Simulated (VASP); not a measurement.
# TiO (P4/mmm) in VASP: notebook

TiO is run at these levels: PBE; tasks: single point, relaxation of cell and atoms.

All numbers are computed with VASP 6.6.1; they aren't measurements. Logs are shortened: lines on timing, memory, paths and dates and some standing lists are left out, and cuts for length are marked.

### 1 The cell of the first run

Symmetry: P4/mmm, No. 123, tetragonal system. Conventional cell: a = 3.009 Å, b = 3.009 Å, c = 3.680 Å, α = 90.00°, β = 90.00°, γ = 90.00°. Ti (site symmetry 4/mmm) has 2 O at 1.84 Å within 2.4 Å. O (site symmetry 4/mmm) has 2 Ti at 1.84 Å within 2.4 Å.

### 2 Single point, PBE

INCAR

```
SYSTEM = TiO
  ALGO = Normal
  EDIFF = 1E-6
  ENCUT = 520
  GGA = PE
  ISIF = 2
  ISMEAR = 0
  LASPH = .True.
  LCHARG = .False.
  LREAL = .False.
  LWAVE = .False.
  NBANDS = 16
  NELM = 100
  PREC = Accurate
  SIGMA = 0.1
```

KPOINTS

```
k-points
0
Gamma
  18 18 16
  0 0 0
```

POSCAR

```
TiO
1.0
    3.0093864972      0.0000000000      0.0000000000
    0.0000000000      3.0093864972      0.0000000000
    0.0000000000      0.0000000000      3.6804182135
Ti O
1 1
Direct
    0.0000000000      0.0000000000      0.0000000000
    0.0000000000      0.0000000000      0.5000000000
```

Potentials or basis: VASP PAW PBE potentials, release 64 (Ti_sv, O).

Launch:

```console
$ cat potpaw_PBE.64/Ti_sv/POTCAR potpaw_PBE.64/O/POTCAR > POTCAR
$ mpirun -np 1 vasp_std > vasp.out
```

OUTCAR:

```text
SYSTEM = TiO
   EDIFF = 1E-6
   ENCUT = 520
   GGA = PE
   ISIF = 2
   ISMEAR = 0
   LASPH = .True.
   LREAL = .False.
   NELM = 100
   PREC = Accurate

 ion  position               nearest neighbor table
   1  0.000  0.000  0.000-   2 1.84   2 1.84
   2  0.000  0.000  0.500-   1 1.84   1 1.84

  LATTYP: Found a simple tetragonal cell.
 ALAT       =     3.0093864972
 C/A-ratio  =     1.2229795731

  Lattice vectors:

 A1 = (   3.0093864972,   0.0000000000,   0.0000000000)
 A2 = (   0.0000000000,   3.0093864972,   0.0000000000)
 A3 = (   0.0000000000,   0.0000000000,   3.6804182135)

Analysis of symmetry for initial positions (statically):
=====================================================================
 Subroutine PRICEL returns:
 Original cell was already a primitive cell.

 Routine SETGRP: Setting up the symmetry group for a
 simple tetragonal supercell.

 Subroutine GETGRP returns: Found 16 space group operations
 (whereof 16 operations were pure point group operations)
 out of a pool of 16 trial point group operations.

The static configuration has the point symmetry D_4h.

Analysis of symmetry for dynamics (positions and initial velocities):
=====================================================================
 Subroutine PRICEL returns:
 Original cell was already a primitive cell.

 Routine SETGRP: Setting up the symmetry group for a
 simple tetragonal supercell.

 Subroutine GETGRP returns: Found 16 space group operations
 (whereof 16 operations were pure point group operations)
 out of a pool of 16 trial point group operations.

The dynamic configuration has the point symmetry D_4h.

 Subroutine INISYM returns: Found 16 space group operations
 (whereof 16 operations are pure point group operations),
 and found     1 'primitive' translations

----------------------------------------------------------------------------------------

                                     Primitive cell

  volume of cell :      33.3314

  direct lattice vectors                    reciprocal lattice vectors
     3.009386497  0.000000000  0.000000000     0.332293642  0.000000000  0.000000000
     0.000000000  3.009386497  0.000000000     0.000000000  0.332293642  0.000000000
     0.000000000  0.000000000  3.680418213     0.000000000  0.000000000  0.271708252

  length of vectors
     3.009386497  3.009386497  3.680418213     0.332293642  0.332293642  0.271708252

  position of ions in fractional coordinates (direct lattice)
     0.000000000  0.000000000  0.000000000
[... 79 lines left out ...]
   LREAL  =      F    real-space projection
   EDIFFG = 0.1E-04   stopping-criterion for IOM
   NSW    =      0    number of steps for IOM
   IBRION =     -1    ionic relax: 0-MD 1-quasi-New 2-CG
   NFREE  =      0    steps in history (QN), initial steepest desc. (CG)
   ISIF   =      2    stress and relaxation
   ISYM   =      2    0-nonsym 1-usesym 2-fastsym
   POTIM  = 0.5000    time-step for ionic-motion
   TEBEG  =    0.0;   TEEND  =   0.0 temperature during run
   PSTRESS=    0.0 pullay stress
   NELECT =      18.0000    total number of electrons
   NUPDOWN=      -1.0000    fix difference up-down
   EMIN   =  10.00;   EMAX   =-10.00  energy-range for DOS
   EFERMI =   0.00;   METHOD = LEGACY
   ISMEAR =     0;   SIGMA  =   0.10  broadening in eV -4-tet -1-fermi 0-gaus
   EFERMI_NEDOS =   21; number of points for ismear=-14 and -15
   IALGO  =     38    algorithm
   IMIX   =      4    mixing-type and parameters
     AMIX     =   0.40;   BMIX     =  1.00
     AMIX_MAG =   1.60;   BMIX_MAG =  1.00
  volume/ion in A,a.u.               =      16.67       112.47
  Fermi-wavevector in a.u.,A,eV,Ry     =   1.333157  2.519301 24.181738  1.777308
  Thomas-Fermi vector in A             =   2.462037
   LORBIT       =      0    0 simple, 1 ext, 2 COOP (PROOUT), +10 PAW based schemes
   GGA     = PE    functional components
   LHFCALC =     F    Hartree Fock is set to
   AEXX    =    0.0000 exact exchange contribution
   IVDW    =     0    specifies the selected vdW correction
   LEPSILON=     F    determine dielectric tensor
   LRPA    =     F    only Hartree local field effects (RPA)
 non-spin polarized calculation
 Gauss-broadening in eV      SIGMA  =   0.10
  energy-cutoff  :      520.00
  volume of cell :       33.33
 maximum number of plane-waves:       914
 NGX is ok and might be reduce to    24
   NGX = 11   NGY = 11   NGZ = 13

 number of electron      17.9999992 magnetization

 Free energy of the ion-electron system (eV)
  ---------------------------------------------------
  ext. energy  EPLUGINS =         0.00000000
  ---------------------------------------------------
  free energy    TOTEN  =       -15.78638287 eV

  energy without entropy =      -15.77824619  energy(sigma->0) =      -15.78231453

 E-fermi :   3.7695     XC(G=0):  -9.7815

 val. band max:        3.7607105579   @ k =   0.1667   0.1111   0.1250
 cond. band min:       3.7783626303   @ k =   0.3333   0.1667   0.0000
 fundamental gap:      0.0176520724
 Fermi energy:         3.7695261222

 k-point     1 :       0.0000    0.0000    0.0000
  band No.  band energies     occupation
      1     -53.3654      2.00000
      2     -29.6587      2.00000
      3     -29.4883      2.00000
      4     -29.4883      2.00000
      5     -14.5112      2.00000
      6       1.0924      2.00000
[... 433 lines left out ...]
      3     -29.6376      2.00000
      4     -29.5010      2.00000
      5     -14.2791      2.00000
      6       0.0543      2.00000
[... 8 lines left out ...]
     15      13.2863      0.00000
     16      16.5381      0.00000

 [... further k-points ...]

------------------------ aborting loop because EDIFF is reached ----------------------------------------

  FORCE on cell =-STRESS in cart. coord.  units (eV):
  Direction    XX          YY          ZZ          XY          YZ          ZX
  --------------------------------------------------------------------------------------
  -------------------------------------------------------------------------------------
  Total       -0.0351103     -0.0351103      0.2145111      0.0000000     -0.0000000      0.0000000
  in kB       -1.6876886     -1.6876886     10.3111517      0.0000000     -0.0000000      0.0000000
  external PRESSURE =       2.3119248 kB  Pullay stress =       0.0000000 kB

 VOLUME and BASIS-vectors are now :
 -----------------------------------------------------------------------------
  energy-cutoff  :      520.00
  volume of cell :       33.33
      direct lattice vectors                 reciprocal lattice vectors
     3.009386497  0.000000000  0.000000000     0.332293642  0.000000000  0.000000000
     0.000000000  3.009386497  0.000000000     0.000000000  0.332293642  0.000000000
     0.000000000  0.000000000  3.680418213     0.000000000  0.000000000  0.271708252

 POSITION                                       TOTAL-FORCE (eV/Angst)
 -----------------------------------------------------------------------------------
      0.00000      0.00000      0.00000         0.000000      0.000000      0.000000
      0.00000      0.00000      1.84021         0.000000      0.000000      0.000000
 -----------------------------------------------------------------------------------
    total drift:                                0.000000      0.000000      0.000000

  FREE ENERGIE OF THE ION-ELECTRON SYSTEM (eV)
  ---------------------------------------------------
  free  energy   TOTEN  =       -15.7863828714 eV

  energy  without entropy=      -15.7782461949  energy(sigma->0) =      -15.78231453
```

Run time: 3 min. Hardware: 1 thread of Intel Xeon Platinum 8259CL at 2.50GHz (Skylake/Cascade Lake), shared host; peak memory 0.35 GiB.

What came out:

```
Free energy            : -15.7864 eV
Pressure               : 0.2 GPa
Band gap on the k mesh : zero (band 9 reaches 4.07 eV, above the bottom of band 10 at 3.24 eV)
```

Caveat: semilocal functionals often make such compounds metallic where correlation or magnetic order opens a gap, which also shifts bond lengths.

### 3 Relaxation of cell and atoms, PBE

INCAR

```
PREC = Accurate
ENCUT = 600
EDIFF = 1E-6
ISMEAR = 0
SIGMA = 0.1
LREAL = False
LASPH = True
NELM = 100
ALGO = Normal
ISIF = 3
LWAVE = False
LCHARG = False
GGA = PE
IBRION = 2
NSW = 100
EDIFFG = -0.01
```

KPOINTS

```
regular mesh
0
Gamma
  18 18 16
```

POSCAR

```
TiO
1.0
    3.0071258508      0.0000000000      0.0000000000
    0.0000000000      3.0071258508      0.0000000000
    0.0000000000      0.0000000000      3.6810356840
Ti O
1 1
Direct
    0.0000000000      0.0000000000      0.0000000000
    0.0000000000      0.0000000000      0.5000000000
```

Potentials or basis: VASP PAW PBE potentials, release 64 (Ti_sv, O).

Launch:

```console
$ cat potpaw_PBE.64/Ti_sv/POTCAR potpaw_PBE.64/O/POTCAR > POTCAR
$ mpirun -np 1 vasp_std > vasp.out
```

It took 15 min on 1 thread of Intel Xeon Platinum 8259CL at 2.50GHz (Skylake/Cascade Lake), shared host; peak memory 0.39 GiB.

It converged, with:

```yaml
Free_energy: -15.7887 eV
Relaxed_volume: 16.61 Å³/atom
Relaxed_cell: a = 3.003 Å, b = 3.003 Å, c = 3.684 Å, α = 90.00°, β = 90.00°, γ = 90.00°
Space_group_after_relaxing_to_0.05_Å: P4/mmm (No. 123)
Energy_gained_by_relaxing: 0.1 meV/atom
Ionic_steps: 11
Pressure_after_relaxing: 0.0 GPa
Band_gap_on_the_k_mesh: zero (band 9 reaches 4.10 eV, above the bottom of band 10 at 3.25 eV)
```

Step by step:
```csv
step,energy change (eV),largest force (eV/Å),pressure (GPa),volume (Å³)
1,0.0000,0.0000,0.13,33.29
2,0.0007,0.0000,-0.88,33.35
3,-0.0001,0.0000,-0.15,33.30
4,-0.0001,0.0000,-0.07,33.25
5,-0.0001,0.0000,-0.10,33.23
6,-0.0001,0.0000,-0.03,33.19
7,-0.0001,0.0000,0.02,33.20
8,-0.0001,0.0000,0.00,33.22
9,-0.0001,0.0000,-0.05,33.22
10,-0.0001,0.0000,0.17,33.18
11,-0.0001,0.0000,0.00,33.21
```

Final structure:
```
Ti O
1.0
     3.00266    0.00000    0.00000
     0.00000    3.00266    0.00000
     0.00000    0.00000    3.68375
Ti O
1 1
Direct
  0.00000 0.00000 0.00000
  0.00000 0.00000 0.50000
```

Levels at points of the mesh, in eV from the Fermi level:
| k point | band 7 | band 8 | band 9 | band 10 | band 11 | band 12 |
| --- | --- | --- | --- | --- | --- | --- |
| (0.00, 0.00, 0.00) | -2.67 | -1.78 | -1.78 | -0.53 | 2.02 | 2.02 |
| (0.50, 0.00, 0.00) | -2.38 | -1.58 | -0.61 | 0.57 | 1.44 | 2.15 |
| (0.50, 0.50, 0.00) | -3.36 | -2.16 | -1.06 | 0.93 | 0.93 | 3.06 |
| (0.00, 0.00, 0.50) | -2.82 | -2.82 | -2.18 | -0.42 | 2.44 | 3.96 |
| (0.50, 0.00, 0.50) | -4.93 | -2.62 | -0.39 | 1.50 | 2.40 | 3.42 |
| (0.50, 0.50, 0.50) | -4.39 | -4.39 | -0.76 | 3.07 | 3.52 | 3.52 |

Caveat: semilocal functionals often make such compounds metallic where correlation or magnetic order opens a gap, which also shifts bond lengths.
